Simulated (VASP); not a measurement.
# ScAl3N4 (I-42m) in VASP: single point with PBE

Aim: the single point of ScAl3N4 with PBE.

Program: VASP 6.6.1. These are calculated values, not measurements. Logs are shortened: lines on timing, memory, paths and dates and some standing lists are left out, and cuts for length are marked.

## (1) The cell of the first run

It takes space group I-42m (No. 121, tetragonal). The conventional cell has a = 4.533 Å, b = 4.533 Å, c = 9.014 Å, α = 90.00°, β = 90.00°, γ = 90.00°. Sc (site symmetry -42m) has 4 N at 2.08 Å within 2.8 Å. Al (site symmetry -4) has 4 N at 1.93 Å within 2.6 Å. Al (site symmetry -42m) has 4 N at 1.91 Å within 2.5 Å. Within 2.5 Å of N (site symmetry m) lie 3 Al at 1.91 to 1.93 Å and 1 Sc at 2.08 Å.

## (2) Single point, PBE

INCAR

```
PREC = Accurate
ENCUT = 600
EDIFF = 1E-6
ISMEAR = 0
SIGMA = 0.15
LREAL = F
LASPH = T
NELM = 120
ALGO = Normal
ISIF = 2
LWAVE = F
LCHARG = T
GGA = PE
LELF = T
LVHAR = T
NBANDS = 30
GGA_COMPAT = F
```

KPOINTS

```
regular mesh
0
Gamma
  4 4 4
```

POSCAR

```
ScAl3N4
1.0
   -2.2667031923      2.2667031923      4.5067929373
    2.2667031923     -2.2667031923      4.5067929373
    2.2667031923      2.2667031923     -4.5067929373
Sc Al N
1 3 4
Direct
    0.5000000000      0.5000000000      0.0000000000
    0.2500000000      0.7500000000      0.5000000000
    0.7500000000      0.2500000000      0.5000000000
    0.0000000000      0.0000000000      0.0000000000
    0.3655689846      0.8976650263      0.0000000000
    0.1023349737      0.1023349737      0.4679039584
    0.6344310154      0.6344310154      0.5320960416
    0.8976650263      0.3655689846      0.0000000000
```

Potentials or basis: VASP PAW PBE potentials, release 64 (Sc_sv, Al, N).

On the command line:

```bash
$ cat potpaw_PBE.64/Sc_sv/POTCAR potpaw_PBE.64/Al/POTCAR potpaw_PBE.64/N/POTCAR > POTCAR
$ mpirun -np 1 vasp_std > vasp.out
```

OUTCAR:

```text
PREC = Accurate
   ENCUT = 600
   EDIFF = 1E-6
   ISMEAR = 0
   LREAL = F
   LASPH = T
   NELM = 120
   ISIF = 2
   GGA = PE

 ion  position               nearest neighbor table
   1  0.500  0.500  0.000-   7 2.08   6 2.08   8 2.08   5 2.08   3 3.20   2 3.20   3 3.20   2 3.20
                             2 3.20   3 3.20   2 3.20   3 3.20   4 3.21   4 3.21   4 3.21   4 3.21
   2  0.250  0.750  0.500-   6 1.93   8 1.93   5 1.93   7 1.93   1 3.20   1 3.20   4 3.20   4 3.20
                             4 3.20   1 3.20   4 3.20   1 3.20   3 3.21   3 3.21   3 3.21   3 3.21
   3  0.750  0.250  0.500-   6 1.93   5 1.93   8 1.93   7 1.93   1 3.20   1 3.20   4 3.20   4 3.20
                             1 3.20   4 3.20   1 3.20   4 3.20   2 3.21   2 3.21   2 3.21   2 3.21
   4  0.000  0.000  0.000-   7 1.91   5 1.91   8 1.91   6 1.91   2 3.20   3 3.20   2 3.20   3 3.20
                             3 3.20   2 3.20   3 3.20   2 3.20   1 3.21   1 3.21   1 3.21   1 3.21
   5  0.366  0.898  0.000-   4 1.91   3 1.93   2 1.93   1 2.08
   6  0.102  0.102  0.468-   4 1.91   3 1.93   2 1.93   1 2.08
   7  0.634  0.634  0.532-   4 1.91   3 1.93   2 1.93   1 2.08
   8  0.898  0.366  0.000-   4 1.91   2 1.93   3 1.93   1 2.08

  LATTYP: Found a body centered tetragonal cell.
 ALAT       =     4.5334063846
 C/A-ratio  =     1.9882589624

  Lattice vectors:

 A1 = (  -2.2667031923,   2.2667031923,   4.5067929373)
 A2 = (   2.2667031923,  -2.2667031923,   4.5067929373)
 A3 = (   2.2667031923,   2.2667031923,  -4.5067929373)

Analysis of symmetry for initial positions (statically):
=====================================================================
 Subroutine PRICEL returns:
 Original cell was already a primitive cell.

 Routine SETGRP: Setting up the symmetry group for a
 body centered tetragonal supercell.

 Subroutine GETGRP returns: Found  8 space group operations
 (whereof  8 operations were pure point group operations)
 out of a pool of 16 trial point group operations.

The static configuration has the point symmetry D_2d.

Analysis of symmetry for dynamics (positions and initial velocities):
=====================================================================
 Subroutine PRICEL returns:
 Original cell was already a primitive cell.

 Routine SETGRP: Setting up the symmetry group for a
 body centered tetragonal supercell.

 Subroutine GETGRP returns: Found  8 space group operations
 (whereof  8 operations were pure point group operations)
 out of a pool of 16 trial point group operations.

The dynamic configuration has the point symmetry D_2d.

 Subroutine INISYM returns: Found  8 space group operations
 (whereof  8 operations are pure point group operations),
 and found     1 'primitive' translations

----------------------------------------------------------------------------------------

                                     Primitive cell

  volume of cell :      92.6226

  direct lattice vectors                    reciprocal lattice vectors
    -2.266703192  2.266703192  4.506792937     0.000000000  0.220584681  0.110943637
     2.266703192 -2.266703192  4.506792937     0.220584681  0.000000000  0.110943637
     2.266703192  2.266703192 -4.506792937     0.220584681  0.220584681  0.000000000

  length of vectors
     5.530557775  5.530557775  5.530557775     0.246913126  0.246913126  0.311953847

  position of ions in fractional coordinates (direct lattice)
     0.500000000  0.500000000  0.000000000
     0.250000000  0.750000000  0.500000000
     0.750000000  0.250000000  0.500000000
     0.000000000  0.000000000  0.000000000
     0.365568985  0.897665026  0.000000000
     0.102334974  0.102334974  0.467903958
     0.634431015  0.634431015  0.532096042
     0.897665026  0.365568985  0.000000000

  ion indices of the primitive-cell ions
   primitive index   ion index
                 1           1
                 2           2
                 3           3
                 4           4
                 5           5
                 6           6
                 7           7
                 8           8

----------------------------------------------------------------------------------------

 KPOINTS: regular mesh

Automatic generation of k-mesh.
 Grid dimensions read from file:
 generate k-points for:    4    4    4

 Generating k-lattice:

  Cartesian coordinates                     Fractional coordinates (reciprocal lattice)
     0.000000000  0.055146170  0.027735909     0.250000000 -0.000000000  0.000000000
     0.055146170  0.000000000  0.027735909    -0.000000000  0.250000000  0.000000000
     0.055146170  0.055146170  0.000000000     0.000000000  0.000000000  0.250000000

  Length of vectors
     0.061728282  0.061728282  0.077988462

  Shift w.r.t. Gamma in fractional coordinates (k-lattice)
     0.000000000  0.000000000  0.000000000

 Subroutine IBZKPT returns following result:
 ===========================================

 Found     13 irreducible k-points:

 Following reciprocal coordinates:
            Coordinates               Weight
  0.000000  0.000000  0.000000      1.000000
  0.250000 -0.000000  0.000000      8.000000
  0.500000 -0.000000  0.000000      4.000000
  0.250000  0.250000  0.000000      8.000000
  0.500000  0.250000  0.000000     16.000000
 -0.250000  0.250000  0.000000      4.000000
  0.500000  0.500000  0.000000      2.000000
  0.250000  0.250000  0.250000      2.000000
 -0.250000  0.250000  0.250000      4.000000
  0.500000  0.500000  0.250000      4.000000
 -0.250000  0.500000  0.250000      8.000000
 -0.250000 -0.250000  0.250000      2.000000
  0.500000  0.500000  0.500000      1.000000
   k-points           NKPTS =     13   k-points in BZ     NKDIM =     13   number of bands    NBANDS=     30
   number of dos      NEDOS =    301   number of ions     NIONS =      8
   total plane-waves  NPLWV = 110592
   dimension x,y,z NGX =    48 NGY =   48 NGZ =   48
   dimension x,y,z NGXF=    96 NGYF=   96 NGZF=   96
   ions per type =               1   3   4
   NGX,Y,Z   is equivalent  to a cutoff of  14.43, 14.43, 14.43 a.u.
   NGXF,Y,Z  is equivalent  to a cutoff of  28.86, 28.86, 28.86 a.u.
 SYSTEM =  unknown system
   PREC   = accura    normal or accurate (medium, high low for compatibility)
   ISTART =      0    job   : 0-new  1-cont  2-samecut
   ICHARG =      2    charge: 1-file 2-atom 10-const
   ISPIN  =      1    spin polarized calculation?
   LNONCOLLINEAR =      F non collinear calculations
   LSORBIT =      F    spin-orbit coupling
   LASPH  =      T    aspherical Exc in radial PAW
   ENCUT  =  600.0 eV  44.10 Ry    6.64 a.u.  11.05 11.05 11.05*2*pi/ulx,y,z
   NELM   =    120;   NELMIN=  2; NELMDL= -5     # of ELM steps
   EDIFF  = 0.1E-05   stopping-criterion for ELM
   LREAL  =      F    real-space projection
   EDIFFG = 0.1E-04   stopping-criterion for IOM
   NSW    =      0    number of steps for IOM
   IBRION =     -1    ionic relax: 0-MD 1-quasi-New 2-CG
   NFREE  =      0    steps in history (QN), initial steepest desc. (CG)
   ISIF   =      2    stress and relaxation
   ISYM   =      2    0-nonsym 1-usesym 2-fastsym
   POTIM  = 0.5000    time-step for ionic-motion
   TEBEG  =    0.0;   TEEND  =   0.0 temperature during run
   PSTRESS=    0.0 pullay stress
   NELECT =      40.0000    total number of electrons
   NUPDOWN=      -1.0000    fix difference up-down
   EMIN   =  10.00;   EMAX   =-10.00  energy-range for DOS
   EFERMI =   0.00;   METHOD = LEGACY
   ISMEAR =     0;   SIGMA  =   0.15  broadening in eV -4-tet -1-fermi 0-gaus
   EFERMI_NEDOS =   21; number of points for ismear=-14 and -15
   IALGO  =     38    algorithm
   IMIX   =      4    mixing-type and parameters
     AMIX     =   0.40;   BMIX     =  1.00
     AMIX_MAG =   1.60;   BMIX_MAG =  1.00
  volume/ion in A,a.u.               =      11.58        78.13
  Fermi-wavevector in a.u.,A,eV,Ry     =   1.237435  2.338414 20.833871  1.531246
  Thomas-Fermi vector in A             =   2.372003
   LORBIT       =      0    0 simple, 1 ext, 2 COOP (PROOUT), +10 PAW based schemes
   GGA     = PE    functional components
   LHFCALC =     F    Hartree Fock is set to
   AEXX    =    0.0000 exact exchange contribution
   IVDW    =     0    specifies the selected vdW correction
   LEPSILON=     F    determine dielectric tensor
   LRPA    =     F    only Hartree local field effects (RPA)
 non-spin polarized calculation
 Gauss-broadening in eV      SIGMA  =   0.15
  energy-cutoff  :      600.00
  volume of cell :       92.62
 maximum number of plane-waves:      3104
 NGX is ok and might be reduce to    48

 number of electron      39.9999998 magnetization

 Free energy of the ion-electron system (eV)
  ---------------------------------------------------
  ext. energy  EPLUGINS =         0.00000000
  ---------------------------------------------------
  free energy    TOTEN  =       -61.82338476 eV

  energy without entropy =      -61.82338476  energy(sigma->0) =      -61.82338476

 E-fermi :   5.5433     XC(G=0): -10.7352

 val. band max:        4.8305308901   @ k =  -0.2500   0.2500   0.2500
 cond. band min:       7.7277849511   @ k =   0.0000   0.0000   0.0000
 fundamental gap:      2.8972540610
 Fermi energy:         5.5433317524

 k-point     1 :       0.0000    0.0000    0.0000
  band No.  band energies     occupation
      1     -42.0374      2.00000
      2     -20.8078      2.00000
      3     -20.8078      2.00000
      4     -20.8014      2.00000
      5      -9.3230      2.00000
      6      -7.0671      2.00000
[... 22 lines left out ...]
     29      14.0683      0.00000
     30      15.2730      0.00000

 k-point     2 :       0.2500   -0.0000    0.0000
  band No.  band energies     occupation
      1     -42.0373      2.00000
      2     -20.8145      2.00000
      3     -20.8073      2.00000
      4     -20.8018      2.00000
      5      -8.9898      2.00000
      6      -7.3564      2.00000
[... 22 lines left out ...]
     29      13.8750      0.00000
     30      15.1124      0.00000

 k-point     3 :       0.5000   -0.0000    0.0000
  band No.  band energies     occupation
      1     -42.0371      2.00000
      2     -20.8211      2.00000
      3     -20.8069      2.00000
      4     -20.8021      2.00000
      5      -8.2734      2.00000
      6      -8.0469      2.00000
[... 22 lines left out ...]
     29      14.0893      0.00000
     30      14.3982      0.00000

 k-point     4 :       0.2500    0.2500    0.0000
  band No.  band energies     occupation
      1     -42.0371      2.00000
      2     -20.8140      2.00000
      3     -20.8134      2.00000
      4     -20.8022      2.00000
      5      -8.5912      2.00000
      6      -7.4690      2.00000
[... 22 lines left out ...]
     29      13.3481      0.00000
     30      14.5511      0.00000

 k-point     5 :       0.5000    0.2500    0.0000
  band No.  band energies     occupation
      1     -42.0370      2.00000
      2     -20.8198      2.00000
      3     -20.8126      2.00000
      4     -20.8013      2.00000
      5      -8.1668      2.00000
      6      -7.8308      2.00000
[... 22 lines left out ...]
     29      13.5663      0.00000
     30      13.9620      0.00000
[... 163 lines left out ...]
     29      13.4595      0.00000
     30      14.2631      0.00000

 k-point    11 :      -0.2500    0.5000    0.2500
  band No.  band energies     occupation
      1     -42.0372      2.00000
      2     -20.8150      2.00000
      3     -20.8079      2.00000
      4     -20.8046      2.00000
      5      -8.5395      2.00000
      6      -7.7607      2.00000
[... 22 lines left out ...]
     29      13.2325      0.00000
     30      14.8248      0.00000

 k-point    12 :      -0.2500   -0.2500    0.2500
  band No.  band energies     occupation
      1     -42.0374      2.00000
      2     -20.8083      2.00000
      3     -20.8083      2.00000
      4     -20.8043      2.00000
      5      -9.0543      2.00000
      6      -7.4576      2.00000
[... 22 lines left out ...]
     29      13.5360      0.00000
     30      15.2244      0.00000

 k-point    13 :       0.5000    0.5000    0.5000
  band No.  band energies     occupation
      1     -42.0374      2.00000
      2     -20.8088      2.00000
      3     -20.8088      2.00000
      4     -20.8072      2.00000
      5      -8.4970      2.00000
      6      -8.1287      2.00000
[... 22 lines left out ...]
     29      13.2236      0.00000
     30      14.2752      0.00000

------------------------ aborting loop because EDIFF is reached ----------------------------------------

  FORCE on cell =-STRESS in cart. coord.  units (eV):
  Direction    XX          YY          ZZ          XY          YZ          ZX
  --------------------------------------------------------------------------------------
  -------------------------------------------------------------------------------------
  Total        0.1234206      0.1234206     -0.0690447      0.0000000      0.0000000      0.0000000
  in kB        2.1349182      2.1349182     -1.1943289      0.0000000      0.0000000      0.0000000
  external PRESSURE =       1.0251692 kB  Pullay stress =       0.0000000 kB

 VOLUME and BASIS-vectors are now :
 -----------------------------------------------------------------------------
  energy-cutoff  :      600.00
  volume of cell :       92.62
      direct lattice vectors                 reciprocal lattice vectors
    -2.266703192  2.266703192  4.506792937     0.000000000  0.220584681  0.110943637
     2.266703192 -2.266703192  4.506792937     0.220584681  0.000000000  0.110943637
     2.266703192  2.266703192 -4.506792937     0.220584681  0.220584681  0.000000000

 POSITION                                       TOTAL-FORCE (eV/Angst)
 -----------------------------------------------------------------------------------
      0.00000      0.00000      4.50679        -0.000000      0.000000      0.000000
      2.26670     -0.00000      2.25340        -0.000000      0.000000      0.000000
     -0.00000      2.26670      2.25340        -0.000000      0.000000      0.000000
      0.00000      0.00000      0.00000        -0.000000      0.000000      0.000000
      1.20610     -1.20610      5.69313         0.054826     -0.054826      0.040398
      1.06060      1.06060     -1.18634        -0.054826     -0.054826     -0.040398
      1.20610      1.20610      3.32045         0.054826      0.054826     -0.040398
     -1.20610      1.20610      5.69313        -0.054826      0.054826      0.040398
 -----------------------------------------------------------------------------------
    total drift:                               -0.000000     -0.000000     -0.000000

  FREE ENERGIE OF THE ION-ELECTRON SYSTEM (eV)
  ---------------------------------------------------
  free  energy   TOTEN  =       -61.8233847620 eV

  energy  without entropy=      -61.8233847620  energy(sigma->0) =      -61.82338476
```

Run time: 66 s. Hardware: 1 thread of Intel Xeon 8481C, shared host; peak memory 0.34 GiB.

What came out:

* Free energy: -61.8234 eV
* Pressure: 0.1 GPa
* Largest force: 0.087 eV/Å
* Band gap on the k mesh: 2.90 eV (least direct gap 3.25 eV)

Forces in eV/Å, atoms in the order of the input:
```
Sc   0.000  0.000  0.000
Al   0.000  0.000  0.000
Al   0.000  0.000  0.000
Al   0.000  0.000  0.000
N    0.055 -0.055  0.040
N   -0.055 -0.055 -0.040
N    0.055  0.055 -0.040
N   -0.055  0.055  0.040
```

Levels at points of the mesh, in eV from the valence-band top:
```tsv
k point	band 18	band 19	band 20	band 21	band 22	band 23
(0.00, 0.00, 0.00)	-0.42	-0.36	-0.36	2.90	3.69	4.46
(0.50, 0.00, 0.00)	-0.68	-0.20	-0.12	4.39	4.92	4.92
(0.50, 0.50, 0.00)	-0.53	-0.26	-0.20	4.89	5.19	5.44
(0.50, 0.50, 0.50)	-0.98	-0.39	-0.39	3.43	3.43	4.42
```
